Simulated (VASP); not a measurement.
# RaSe (Pm-3m) in VASP: a series of runs

RaSe is run at these levels: PBE; tasks: single point.

All numbers are computed with VASP 6.6.1; they aren't measurements. Logs are shortened: lines on timing, memory, paths and dates and some standing lists are left out, and cuts for length are marked.

## Step 1: The cell of the first run

Symmetry: Pm-3m, No. 221, cubic system. Conventional cell: a = 4.253 Å, b = 4.253 Å, c = 4.253 Å, α = 90.00°, β = 90.00°, γ = 90.00°. Ra (site symmetry m-3m) has 8 Se at 3.68 Å and 6 Ra at 4.25 Å within 4.8 Å. Within 4.8 Å of Se (site symmetry m-3m) lie 8 Ra at 3.68 Å and 6 Se at 4.25 Å.

## Step 2: Single point, PBE

INCAR

```
SYSTEM = RaSe
ALGO     = Normal         ! electronic algorithm
EDIFF    = 1E-6           ! SCF threshold, eV
ENCUT    = 520            ! plane-wave cutoff, eV
GGA      = PE             ! functional
ISIF     = 2              ! what is computed and relaxed
ISMEAR   = 0              ! smearing method
LASPH    = .True.         ! aspherical terms in the spheres
LCHARG   = .False.        ! write CHGCAR
LREAL    = .False.        ! projectors in reciprocal space
LWAVE    = .False.        ! write WAVECAR
NBANDS   = 15             ! bands
NELM     = 100            ! most SCF steps
PREC     = Accurate       ! precision mode
SIGMA    = 0.05           ! smearing width, eV
```

KPOINTS

```
k-points
0
Gamma
  8 8 8
  0 0 0
```

POSCAR

```
RaSe
1.0
    4.2531933555      0.0000000000      0.0000000000
    0.0000000000      4.2531933555      0.0000000000
    0.0000000000      0.0000000000      4.2531933555
Ra Se
1 1
Direct
    0.0000000000      0.0000000000      0.0000000000
    0.5000000000      0.5000000000      0.5000000000
```

Potentials or basis: VASP PAW PBE potentials, release 64 (Ra_sv, Se).

Launch:

```sh
cat potpaw_PBE.64/Ra_sv/POTCAR potpaw_PBE.64/Se/POTCAR > POTCAR
mpirun -np 1 vasp_std > vasp.out
```

OUTCAR:

```text
SYSTEM = RaSe
   EDIFF = 1E-6
   ENCUT = 520
   GGA = PE
   ISIF = 2
   ISMEAR = 0
   LASPH = .True.
   LREAL = .False.
   NELM = 100
   PREC = Accurate

 ion  position               nearest neighbor table
   1  0.000  0.000  0.000-
   2  0.500  0.500  0.500-

  LATTYP: Found a simple cubic cell.
 ALAT       =     4.2531933555

  Lattice vectors:

 A1 = (   4.2531933555,   0.0000000000,   0.0000000000)
 A2 = (   0.0000000000,   4.2531933555,   0.0000000000)
 A3 = (   0.0000000000,   0.0000000000,   4.2531933555)

Analysis of symmetry for initial positions (statically):
=====================================================================
 Subroutine PRICEL returns:
 Original cell was already a primitive cell.

 Routine SETGRP: Setting up the symmetry group for a
 simple cubic supercell.

 Subroutine GETGRP returns: Found 48 space group operations
 (whereof 48 operations were pure point group operations)
 out of a pool of 48 trial point group operations.

The static configuration has the point symmetry O_h .

Analysis of symmetry for dynamics (positions and initial velocities):
=====================================================================
 Subroutine PRICEL returns:
 Original cell was already a primitive cell.

 Routine SETGRP: Setting up the symmetry group for a
 simple cubic supercell.

 Subroutine GETGRP returns: Found 48 space group operations
 (whereof 48 operations were pure point group operations)
 out of a pool of 48 trial point group operations.

The dynamic configuration has the point symmetry O_h .

 Subroutine INISYM returns: Found 48 space group operations
 (whereof 48 operations are pure point group operations),
 and found     1 'primitive' translations

----------------------------------------------------------------------------------------

                                     Primitive cell

  volume of cell :      76.9388

  direct lattice vectors                    reciprocal lattice vectors
     4.253193355  0.000000000  0.000000000     0.235117456  0.000000000  0.000000000
     0.000000000  4.253193355  0.000000000     0.000000000  0.235117456  0.000000000
     0.000000000  0.000000000  4.253193355     0.000000000  0.000000000  0.235117456

  length of vectors
     4.253193355  4.253193355  4.253193355     0.235117456  0.235117456  0.235117456

  position of ions in fractional coordinates (direct lattice)
     0.000000000  0.000000000  0.000000000
     0.500000000  0.500000000  0.500000000

  ion indices of the primitive-cell ions
   primitive index   ion index
                 1           1
                 2           2

----------------------------------------------------------------------------------------

 KPOINTS: k-points

Automatic generation of k-mesh.
 Grid dimensions read from file:
 generate k-points for:    8    8    8

 Generating k-lattice:

  Cartesian coordinates                     Fractional coordinates (reciprocal lattice)
     0.029389682  0.000000000  0.000000000     0.125000000  0.000000000  0.000000000
     0.000000000  0.029389682  0.000000000     0.000000000  0.125000000  0.000000000
     0.000000000  0.000000000  0.029389682     0.000000000  0.000000000  0.125000000

  Length of vectors
     0.029389682  0.029389682  0.029389682

  Shift w.r.t. Gamma in fractional coordinates (k-lattice)
     0.000000000  0.000000000  0.000000000

 Subroutine IBZKPT returns following result:
 ===========================================

 Found     35 irreducible k-points:

 Following reciprocal coordinates:
            Coordinates               Weight
  0.000000  0.000000  0.000000      1.000000
  0.125000  0.000000  0.000000      6.000000
  0.250000  0.000000  0.000000      6.000000
  0.375000  0.000000  0.000000      6.000000
  0.500000  0.000000  0.000000      3.000000
  0.125000  0.125000  0.000000     12.000000
[... 16 lines left out ...]
  0.375000  0.375000  0.125000     24.000000
  0.500000  0.375000  0.125000     24.000000
 [... further k-points ...]
   k-points           NKPTS =     35   k-points in BZ     NKDIM =     35   number of bands    NBANDS=     15
   number of dos      NEDOS =    301   number of ions     NIONS =      2
   total plane-waves  NPLWV =  32768
   dimension x,y,z NGX =    32 NGY =   32 NGZ =   32
   dimension x,y,z NGXF=    64 NGYF=   64 NGZF=   64
   ions per type =               1   1
   NGX,Y,Z   is equivalent  to a cutoff of  12.51, 12.51, 12.51 a.u.
   NGXF,Y,Z  is equivalent  to a cutoff of  25.02, 25.02, 25.02 a.u.
 SYSTEM =  RaSe
   PREC   = accura    normal or accurate (medium, high low for compatibility)
   ISTART =      0    job   : 0-new  1-cont  2-samecut
   ICHARG =      2    charge: 1-file 2-atom 10-const
   ISPIN  =      1    spin polarized calculation?
   LNONCOLLINEAR =      F non collinear calculations
   LSORBIT =      F    spin-orbit coupling
   LASPH  =      T    aspherical Exc in radial PAW
   ENCUT  =  520.0 eV  38.22 Ry    6.18 a.u.   7.91  7.91  7.91*2*pi/ulx,y,z
   NELM   =    100;   NELMIN=  2; NELMDL= -5     # of ELM steps
   EDIFF  = 0.1E-05   stopping-criterion for ELM
   LREAL  =      F    real-space projection
   EDIFFG = 0.1E-04   stopping-criterion for IOM
   NSW    =      0    number of steps for IOM
   IBRION =     -1    ionic relax: 0-MD 1-quasi-New 2-CG
   NFREE  =      0    steps in history (QN), initial steepest desc. (CG)
   ISIF   =      2    stress and relaxation
   ISYM   =      2    0-nonsym 1-usesym 2-fastsym
   POTIM  = 0.5000    time-step for ionic-motion
   TEBEG  =    0.0;   TEEND  =   0.0 temperature during run
   PSTRESS=    0.0 pullay stress
   NELECT =      16.0000    total number of electrons
   NUPDOWN=      -1.0000    fix difference up-down
   EMIN   =  10.00;   EMAX   =-10.00  energy-range for DOS
   EFERMI =   0.00;   METHOD = LEGACY
   ISMEAR =     0;   SIGMA  =   0.05  broadening in eV -4-tet -1-fermi 0-gaus
   EFERMI_NEDOS =   21; number of points for ismear=-14 and -15
   IALGO  =     38    algorithm
   IMIX   =      4    mixing-type and parameters
     AMIX     =   0.40;   BMIX     =  1.00
     AMIX_MAG =   1.60;   BMIX_MAG =  1.00
  volume/ion in A,a.u.               =      38.47       259.60
  Fermi-wavevector in a.u.,A,eV,Ry     =   0.969914  1.832871 12.799440  0.940732
  Thomas-Fermi vector in A             =   2.100005
   LORBIT       =      0    0 simple, 1 ext, 2 COOP (PROOUT), +10 PAW based schemes
   GGA     = PE    functional components
   LHFCALC =     F    Hartree Fock is set to
   AEXX    =    0.0000 exact exchange contribution
   IVDW    =     0    specifies the selected vdW correction
   LEPSILON=     F    determine dielectric tensor
   LRPA    =     F    only Hartree local field effects (RPA)
 non-spin polarized calculation
 Gauss-broadening in eV      SIGMA  =   0.05
  energy-cutoff  :      520.00
  volume of cell :       76.94
 maximum number of plane-waves:      2103
 NGX is ok and might be reduce to    32
   NGX = 15   NGY = 15   NGZ = 15

 number of electron      15.9999998 magnetization

 Free energy of the ion-electron system (eV)
  ---------------------------------------------------
  ext. energy  EPLUGINS =         0.00000000
  ---------------------------------------------------
  free energy    TOTEN  =        -8.27128022 eV

  energy without entropy =       -8.27128022  energy(sigma->0) =       -8.27128022

 E-fermi :   2.8988     XC(G=0):  -8.7177

 val. band max:        2.6830762886   @ k =   0.5000   0.5000   0.0000
 cond. band min:       4.3189910119   @ k =   0.0000   0.0000   0.0000
 fundamental gap:      1.6359147233
 Fermi energy:         2.8987875317

 k-point     1 :       0.0000    0.0000    0.0000
  band No.  band energies     occupation
      1     -26.8092      2.00000
      2      -8.3832      2.00000
      3      -8.2867      2.00000
      4      -8.2867      2.00000
      5      -8.2867      2.00000
      6       2.5757      2.00000
      7       2.5757      2.00000
      8       2.5757      2.00000
      9       4.3190      0.00000
     10       4.4982      0.00000
     11       4.4982      0.00000
     12       9.0569      0.00000
     13       9.0569      0.00000
     14       9.0569      0.00000
     15      10.8536      0.00000

 k-point     2 :       0.1250    0.0000    0.0000
  band No.  band energies     occupation
      1     -26.8056      2.00000
      2      -8.7293      2.00000
      3      -8.2756      2.00000
      4      -8.2756      2.00000
      5      -7.9745      2.00000
      6       1.9068      2.00000
      7       2.5233      2.00000
      8       2.5233      2.00000
      9       4.5877      0.00000
     10       4.8200      0.00000
     11       5.1519      0.00000
     12       8.9331      0.00000
     13       8.9331      0.00000
     14       9.1248      0.00000
     15      10.1937      0.00000

 k-point     3 :       0.2500    0.0000    0.0000
  band No.  band energies     occupation
      1     -26.7969      2.00000
      2      -9.0942      2.00000
      3      -8.2486      2.00000
      4      -8.2486      2.00000
      5      -7.6824      2.00000
      6       0.9720      2.00000
      7       2.3946      2.00000
      8       2.3946      2.00000
      9       4.8381      0.00000
     10       5.8849      0.00000
     11       6.3786      0.00000
     12       8.8532      0.00000
     13       8.8532      0.00000
     14       9.1357      0.00000
     15       9.3140      0.00000
[... 343 lines left out ...]
 k-point    23 :       0.3750    0.3750    0.1250
  band No.  band energies     occupation
      1     -26.7649      2.00000
      2      -8.9534      2.00000
      3      -8.7377      2.00000
      4      -8.2627      2.00000
      5      -7.8258      2.00000
      6       1.1433      2.00000
      7       1.4662      2.00000
      8       2.2056      2.00000
      9       5.3742      0.00000
     10       6.4806      0.00000
     11       7.3226      0.00000
     12       7.6788      0.00000
     13       8.8465      0.00000
     14       9.2513      0.00000
     15      10.7935      0.00000

 k-point    24 :       0.5000    0.3750    0.1250
  band No.  band energies     occupation
      1     -26.7614      2.00000
      2      -8.9423      2.00000
      3      -8.7293      2.00000
      4      -8.2487      2.00000
      5      -7.9245      2.00000
      6       1.1914      2.00000
      7       1.4113      2.00000
      8       2.2466      2.00000
      9       5.1668      0.00000
     10       6.3815      0.00000
     11       7.2861      0.00000
     12       7.6085      0.00000
     13       9.0742      0.00000
     14      10.2092      0.00000
     15      10.9571      0.00000

 [... further k-points ...]

------------------------ aborting loop because EDIFF is reached ----------------------------------------

  FORCE on cell =-STRESS in cart. coord.  units (eV):
  Direction    XX          YY          ZZ          XY          YZ          ZX
  --------------------------------------------------------------------------------------
  -------------------------------------------------------------------------------------
  Total       -1.5613965     -1.5613965     -1.5613965     -0.0000000     -0.0000000      0.0000000
  in kB      -32.5145983    -32.5145983    -32.5145983     -0.0000000     -0.0000000      0.0000000
  external PRESSURE =     -32.5145983 kB  Pullay stress =       0.0000000 kB

 VOLUME and BASIS-vectors are now :
 -----------------------------------------------------------------------------
  energy-cutoff  :      520.00
  volume of cell :       76.94
      direct lattice vectors                 reciprocal lattice vectors
     4.253193355  0.000000000  0.000000000     0.235117456  0.000000000  0.000000000
     0.000000000  4.253193355  0.000000000     0.000000000  0.235117456  0.000000000
     0.000000000  0.000000000  4.253193355     0.000000000  0.000000000  0.235117456

 POSITION                                       TOTAL-FORCE (eV/Angst)
 -----------------------------------------------------------------------------------
      0.00000      0.00000      0.00000         0.000000      0.000000      0.000000
      2.12660      2.12660      2.12660         0.000000      0.000000      0.000000
 -----------------------------------------------------------------------------------
    total drift:                                0.000000      0.000000     -0.000000

  FREE ENERGIE OF THE ION-ELECTRON SYSTEM (eV)
  ---------------------------------------------------
  free  energy   TOTEN  =        -8.2712802172 eV

  energy  without entropy=       -8.2712802172  energy(sigma->0) =       -8.27128022
```

Wall time 38 s (1 thread of AMD EPYC 7R43 (Zen 3), shared host); peak memory 0.18 GiB.

Results:

* Free energy: -8.2713 eV
* Pressure: -3.3 GPa
* Band gap on the k mesh: 1.64 eV (least direct gap 1.74 eV)

Caveat: the cell stands under tension; spin-orbit coupling is left out, which moves the levels of the heavy elements.

## Step 3: Single point, PBE (34.29 Å³/atom)

This run uses another cell than the first one, of 34.29 Å³/atom.

INCAR

```
SYSTEM = RaSe
PREC = Accurate
ENCUT = 520
EDIFF = 1E-7
ISMEAR = 0
SIGMA = 0.05
LREAL = .False.
LASPH = .True.
NELM = 100
ALGO = Fast
ISIF = 2
LWAVE = .False.
LCHARG = .False.
GGA = PE
NBANDS = 15
```

KPOINTS

```
regular mesh
0
Gamma
  8 8 8
  0 0 0
```

POSCAR

```
RaSe
1.0
    4.0932985837      0.0000000000      0.0000000000
    0.0000000000      4.0932985837      0.0000000000
    0.0000000000      0.0000000000      4.0932985837
Ra Se
1 1
Direct
    0.0000000000      0.0000000000      0.0000000000
    0.5000000000      0.5000000000      0.5000000000
```

Potentials or basis: VASP PAW PBE potentials, release 64 (Ra_sv, Se).

Launch:

```sh
cat potpaw_PBE.64/Ra_sv/POTCAR potpaw_PBE.64/Se/POTCAR > POTCAR
mpirun -np 1 vasp_std > vasp.out
```

It took 51 s on 1 thread of AMD EPYC 7R43 (Zen 3), shared host; peak memory 0.17 GiB.

The run converged. Its results:

```
Free energy            : -8.3635 eV
Pressure               : 0.0 GPa
Band gap on the k mesh : 1.71 eV (least direct gap 1.75 eV)
```

Levels at points of the mesh, in eV from the valence-band top:
| k point | band 4 | band 5 | band 6 | band 7 | band 8 | band 9 | band 10 | band 11 | band 12 | band 13 |
| --- | --- | --- | --- | --- | --- | --- | --- | --- | --- | --- |
| (0.00, 0.00, 0.00) | -10.64 | -10.64 | -0.04 | -0.04 | -0.04 | 1.71 | 1.71 | 2.25 | 6.87 | 6.87 |
| (0.50, 0.00, 0.00) | -10.52 | -9.80 | -2.90 | -0.56 | -0.56 | 2.71 | 5.11 | 5.96 | 6.48 | 7.27 |
| (0.50, 0.50, 0.00) | -10.91 | -10.43 | -1.19 | -1.19 | 0.00 | 1.92 | 3.27 | 4.54 | 4.54 | 7.87 |
| (0.50, 0.50, 0.50) | -11.21 | -10.65 | -2.45 | -2.45 | -2.45 | 7.02 | 7.02 | 7.02 | 7.65 | 7.65 |

Caveat: spin-orbit coupling is left out, which moves the levels of the heavy elements. A k mesh can miss the band edges.

(Part 1 of 2 ends here.)
